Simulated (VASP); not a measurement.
Wanted: the native input for a VASP 6.6.1 run.

| Quantity | Value |
| --- | --- |
| Task | single point |
| Functional | PBE |
| Potentials or basis | VASP PAW PBE potentials, release 64 (Hf_pv, W_sv, S) |
| Cutoff | 520 eV |
| k mesh | 6 × 6 × 4 |
| Occupations | gaussian, width 0.1 eV |
| Spin | no spin polarisation |
| Dipole correction | no |
| Further INCAR settings | ALGO = Normal; EDIFF = 1e-07; NBANDS = 33 |

The structure of HfWS4 lies in POSCAR:

```
HfWS4
1.0
    5.6955487400      0.0000000000      0.0000000000
   -2.8477743700      4.9324899000      0.0000000000
    0.0000000000      0.0000000000      4.6538511300
Hf W S
1 1 4
Direct
    0.6666666700      0.3333333300      0.0000000000
    0.0000000000      0.0000000000      0.0000000000
    0.3333333300      0.6666666700      0.0000000000
    0.6595750800      0.8297875400      0.5000000000
    0.1702124600      0.8297875400      0.5000000000
    0.1702124600      0.3404249200      0.5000000000
```

The cell was generated, and may not be a known phase.

The input as run:

INCAR

```
PREC     = Accurate       # precision mode
ENCUT    = 520            # plane-wave cutoff, eV
EDIFF    = 1E-7           # SCF threshold, eV
ISMEAR   = 0              # smearing method
SIGMA    = 0.1            # smearing width, eV
LREAL    = False          # projectors in reciprocal space
LASPH    = True           # aspherical terms in the spheres
NELM     = 80             # most SCF steps
ALGO     = Normal         # electronic algorithm
ISIF     = 2              # what is computed and relaxed
LWAVE    = False          # write WAVECAR
LCHARG   = False          # write CHGCAR
GGA      = PE             # functional
NBANDS   = 33             # bands
```

KPOINTS

```
Automatic mesh
0
Gamma
  6 6 4
```

Potentials or basis: VASP PAW PBE potentials, release 64 (Hf_pv, W_sv, S).

Launch:

```console
$ cat potpaw_PBE.64/Hf_pv/POTCAR potpaw_PBE.64/W_sv/POTCAR potpaw_PBE.64/S/POTCAR > POTCAR
$ mpirun -np 1 vasp_std > vasp.out
```

Results of the run:

| Item | Value |
| --- | --- |
| Pressure | -17.1 GPa |
| Largest force | 1.591 eV/Å |
| Band gap on the k mesh | zero (bands 24 and 25 overlap by 0.64 eV) |

Caveat: the cell stands under tension; spin-orbit coupling is left out, which moves the levels of the heavy elements; forces of over 1 eV/Å act on the atoms, so gaps and moduli don't describe the material at rest.

It took 2.3 min on 1 thread of Intel(R) Xeon(R) Platinum 8375C CPU @ 2.90GHz (Ice Lake), on a shared host, peak memory 0.29 GiB.
